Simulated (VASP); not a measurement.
Write the native input for VASP 6.6.1 that does the following.

```yaml
Task: single point
Functional: r2SCAN
Potentials_or_basis: VASP PAW PBE potentials, release 64 (I, Mg)
Cutoff: 520 eV
k_mesh: 8 × 8 × 4
Occupations: fermi-dirac, width 0.05 eV
Spin: no spin polarisation
Dipole_correction: no
Further_INCAR_settings: ALGO = Normal; EDIFF = 1e-06; NBANDS = 15
```

MgI2:

```xyz
3
Lattice="4.1400 0.0000 0.0000 -2.0700 3.5853 0.0000 0.0000 0.0000 6.8800" Properties=species:S:1:pos:R:3 pbc="T T T"
I     2.0700    1.1951    5.1600
I     0.0000    2.3902    1.7200
Mg    0.0000    0.0000    0.0000
```

The input as run:

POSCAR

```
MgI2
1.0
    4.1400000000      0.0000000000      0.0000000000
   -2.0700000000      3.5853451717      0.0000000000
    0.0000000000      0.0000000000      6.8800000000
I Mg
2 1
Direct
    0.6666666667      0.3333333333      0.7500000000
    0.3333333333      0.6666666667      0.2500000000
    0.0000000000      0.0000000000      0.0000000000
```

INCAR.step1

```
SYSTEM = MgI2
ALGO     = Normal         ! electronic algorithm
EDIFF    = 1E-4           ! SCF threshold, eV
ENCUT    = 520            ! plane-wave cutoff, eV
GGA      = PE             ! functional
ISMEAR   = -1             ! smearing method
LASPH    = .TRUE.         ! aspherical terms in the spheres
LCHARG   = .FALSE.        ! write CHGCAR
LREAL    = .FALSE.        ! projectors in reciprocal space
LWAVE    = .TRUE.         ! write WAVECAR
NBANDS   = 15             ! bands
NELM     = 100            ! most SCF steps
PREC     = Accurate       ! precision mode
SIGMA    = 0.05           ! smearing width, eV
```

INCAR.step2

```
SYSTEM = MgI2
ALGO     = Normal         ! electronic algorithm
EDIFF    = 1E-6           ! SCF threshold, eV
ENCUT    = 520            ! plane-wave cutoff, eV
ISIF     = 2              ! what is computed and relaxed
ISMEAR   = -1             ! smearing method
ISTART   = 1            
LASPH    = .TRUE.         ! aspherical terms in the spheres
LCHARG   = .FALSE.        ! write CHGCAR
LMIXTAU  = .TRUE.       
LREAL    = .FALSE.        ! projectors in reciprocal space
LWAVE    = .FALSE.        ! write WAVECAR
METAGGA  = R2SCAN         ! meta-GGA
NBANDS   = 15             ! bands
NELM     = 100            ! most SCF steps
PREC     = Accurate       ! precision mode
SIGMA    = 0.05           ! smearing width, eV
```

KPOINTS

```
k-points
0
G
  8 8 4
  0 0 0
```

Potentials or basis: VASP PAW PBE potentials, release 64 (I, Mg).

Command:

```sh
$ cat potpaw_PBE.64/I/POTCAR potpaw_PBE.64/Mg/POTCAR > POTCAR
$ cp INCAR.step1 INCAR
$ mpirun -np 1 vasp_std > vasp.out
$ cp INCAR.step2 INCAR
$ mpirun -np 1 vasp_std > vasp.out
```

It gave:

| Item | Value |
| --- | --- |
| Pressure | 0.0 GPa |
| Largest force | 0.317 eV/Å |
| Band gap on the k mesh | 4.09 eV (least direct gap 4.44 eV) |

Caveat: the PAW data sets were made with another functional, which shifts forces and pressure a little; spin-orbit coupling is left out, which moves the levels of the heavy elements.

Wall time 4.3 min on 1 thread of Intel(R) Xeon(R) Platinum 8259CL CPU @ 2.50GHz (Skylake/Cascade Lake) (shared host), peak memory 0.27 GiB.
